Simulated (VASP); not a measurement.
# Ba2H3I (P-3m1) in VASP: further runs, part 2 of 2

VASP 6.6.1.

### Step 3. Single point, LDA

This run uses another cell than the first one, of 21.62 Å³/atom.

INCAR reads:

```
SYSTEM = Ba2H3I
PREC = Accurate
ENCUT = 520
EDIFF = 1E-6
ISMEAR = 0
SIGMA = 0.01
LREAL = .False.
LASPH = .True.
NELM = 100
ALGO = Normal
ISIF = 2
LWAVE = .False.
LCHARG = .False.
GGA = CA
NBANDS = 24
```

KPOINTS reads:

```
regular mesh
0
Gamma
  5 5 3
  0 0 0
```

POSCAR reads:

```
Ba2H3I
1.0
    4.3847839364      0.0000002790      0.0000000000
   -2.1923922098      3.7973341395      0.0000000000
    0.0000000000      0.0000000000      7.7891974169
Ba H I
2 3 1
Direct
    0.6666666667      0.3333333333      0.6864903148
    0.3333333333      0.6666666667      0.3135096852
    0.6666666667      0.3333333333      0.3545103768
    0.3333333333      0.6666666667      0.6454896232
    0.0000000000      0.0000000000      0.5000000000
    0.0000000000      0.0000000000      0.0000000000
```

Potentials or basis: VASP PAW LDA potentials, release 64 (Ba_sv, H, I).

Run with:

```console
cat potpaw_LDA.64/Ba_sv/POTCAR potpaw_LDA.64/H/POTCAR potpaw_LDA.64/I/POTCAR > POTCAR
mpirun -np 1 vasp_std > vasp.out
```

OUTCAR:

```text
SYSTEM = Ba2H3I
   PREC = Accurate
   ENCUT = 520
   EDIFF = 1E-6
   ISMEAR = 0
   LREAL = .False.
   LASPH = .True.
   NELM = 100
   ISIF = 2
   GGA = CA

 ion  position               nearest neighbor table
   1  0.667  0.333  0.686-   4 2.55   4 2.55   4 2.55   3 2.59   6 3.52   6 3.52   6 3.52   2 3.85
                             2 3.85   2 3.85
   2  0.333  0.667  0.314-   3 2.55   3 2.55   3 2.55   4 2.59   6 3.52   6 3.52   6 3.52   1 3.85
                             1 3.85   1 3.85
   3  0.667  0.333  0.355-   2 2.55   2 2.55   2 2.55   1 2.59
   4  0.333  0.667  0.645-   1 2.55   1 2.55   1 2.55   2 2.59
   5  0.000  0.000  0.500-
   6  0.000  0.000  0.000-   1 3.52   2 3.52   2 3.52   1 3.52   1 3.52   2 3.52

  LATTYP: Found a hexagonal cell.
 ALAT       =     4.3847839364
 C/A-ratio  =     1.7764153331

  Lattice vectors:

 A1 = (   4.3847839364,   0.0000002790,   0.0000000000)
 A2 = (  -2.1923922098,   3.7973341395,   0.0000000000)
 A3 = (   0.0000000000,   0.0000000000,   7.7891974169)

Analysis of symmetry for initial positions (statically):
=====================================================================
 Subroutine PRICEL returns:
 Original cell was already a primitive cell.

 Routine SETGRP: Setting up the symmetry group for a
 hexagonal supercell.

 Subroutine GETGRP returns: Found 12 space group operations
 (whereof 12 operations were pure point group operations)
 out of a pool of 24 trial point group operations.

The static configuration has the point symmetry D_3d.

Analysis of symmetry for dynamics (positions and initial velocities):
=====================================================================
 Subroutine PRICEL returns:
 Original cell was already a primitive cell.
[... 120 lines left out ...]
   IALGO  =     38    algorithm
   IMIX   =      4    mixing-type and parameters
     AMIX     =   0.40;   BMIX     =  1.00
     AMIX_MAG =   1.60;   BMIX_MAG =  1.00
  volume/ion in A,a.u.               =      21.62       145.87
  Fermi-wavevector in a.u.,A,eV,Ry     =   1.004944  1.899069 13.740702  1.009913
  Thomas-Fermi vector in A             =   2.137592
   LORBIT       =      0    0 simple, 1 ext, 2 COOP (PROOUT), +10 PAW based schemes
   GGA     = CA    functional components
   LHFCALC =     F    Hartree Fock is set to
   AEXX    =    0.0000 exact exchange contribution
   IVDW    =     0    specifies the selected vdW correction
   LEPSILON=     F    determine dielectric tensor
   LRPA    =     F    only Hartree local field effects (RPA)
 non-spin polarized calculation
 Gauss-broadening in eV      SIGMA  =   0.01
  energy-cutoff  :      520.00
  volume of cell :      129.69
 maximum number of plane-waves:      3515
 NGX is ok and might be reduce to    36

 number of electron      29.9999996 magnetization

 Free energy of the ion-electron system (eV)
  ---------------------------------------------------
  ext. energy  EPLUGINS =         0.00000000
  ---------------------------------------------------
  free energy    TOTEN  =       -22.50015030 eV

  energy without entropy =      -22.50015030  energy(sigma->0) =      -22.50015030

 E-fermi :   2.8151     XC(G=0):  -9.1420

 val. band max:        2.7648023473   @ k =   0.0000   0.0000   0.3333
 cond. band min:       4.7173171288   @ k =   0.0000   0.4000   0.3333
 fundamental gap:      1.9525147815
 Fermi energy:         2.8150834670

 k-point     1 :       0.0000    0.0000    0.0000
  band No.  band energies     occupation
      1     -24.4453      2.00000
      2     -24.3133      2.00000
      3     -11.2354      2.00000
      4      -9.5924      2.00000
      5      -9.4996      2.00000
      6      -9.4996      2.00000
[... 313 lines left out ...]
     23       8.5106      0.00000
     24       9.0177      0.00000

------------------------ aborting loop because EDIFF is reached ----------------------------------------

  FORCE on cell =-STRESS in cart. coord.  units (eV):
  Direction    XX          YY          ZZ          XY          YZ          ZX
  --------------------------------------------------------------------------------------
  -------------------------------------------------------------------------------------
  Total        0.4938673      0.4938673      0.5200934      0.0000000     -0.0000000      0.0000000
  in kB        6.1010008      6.1010008      6.4249856      0.0000000     -0.0000000      0.0000000
  external PRESSURE =       6.2089957 kB  Pullay stress =       0.0000000 kB

 VOLUME and BASIS-vectors are now :
 -----------------------------------------------------------------------------
  energy-cutoff  :      520.00
  volume of cell :      129.69
      direct lattice vectors                 reciprocal lattice vectors
     4.384783936  0.000000279  0.000000000     0.228061400  0.131671330  0.000000000
    -2.192392210  3.797334140  0.000000000    -0.000000017  0.263342631  0.000000000
     0.000000000  0.000000000  7.789197417     0.000000000  0.000000000  0.128382932

 POSITION                                       TOTAL-FORCE (eV/Angst)
 -----------------------------------------------------------------------------------
      2.19239      1.26578      5.34721        -0.000000      0.000000      0.062299
     -0.00000      2.53156      2.44199         0.000000     -0.000000     -0.062299
      2.19239      1.26578      2.76135         0.000000     -0.000000     -0.014363
     -0.00000      2.53156      5.02785         0.000000      0.000000      0.014363
      0.00000      0.00000      3.89460         0.000000     -0.000000      0.000000
      0.00000      0.00000      0.00000         0.000000     -0.000000      0.000000
 -----------------------------------------------------------------------------------
    total drift:                                0.000000      0.000000     -0.000000

  FREE ENERGIE OF THE ION-ELECTRON SYSTEM (eV)
  ---------------------------------------------------
  free  energy   TOTEN  =       -22.5001503017 eV

  energy  without entropy=      -22.5001503017  energy(sigma->0) =      -22.50015030
```

stdout:

```text
POSCAR found type information on POSCAR BaH I
 POSCAR found :  3 types and       6 ions
 scaLAPACK will be used
 LDA part: xc-table for (Slater(with rela. corr.)+CA(PZ))
 , standard interpolation
 POSCAR, INCAR and KPOINTS ok, starting setup
 FFT: planning ... GRIDC
 FFT: planning ... GRID_SOFT
 FFT: planning ... GRID
 WAVECAR not read
 entering main loop
```

Run time: 34 s. Hardware: 1 thread of AMD EPYC 7R13 (Zen 3), shared host; peak memory 0.2 GiB.

Results:

| Quantity | Value |
| --- | --- |
| Free energy | -22.5002 eV |
| Pressure | 0.6 GPa |
| Largest force | 0.062 eV/Å |
| Band gap on the k mesh | 1.95 eV (least direct gap 2.30 eV) |

Forces on the atoms (eV/Å):
```
Ba   0.000  0.000  0.062
Ba   0.000  0.000 -0.062
H    0.000  0.000 -0.014
H    0.000  0.000  0.014
H    0.000  0.000  0.000
I    0.000  0.000  0.000
```

Levels at points of the mesh, in eV from the valence-band top:
```csv
k point,band 13,band 14,band 15,band 16,band 17,band 18
"(0.00, 0.00, 0.00)",-2.52,-2.35,-0.04,2.35,2.47,2.47
```

Caveat: spin-orbit coupling is left out, which moves the levels of the heavy elements. A k mesh can miss the band edges.
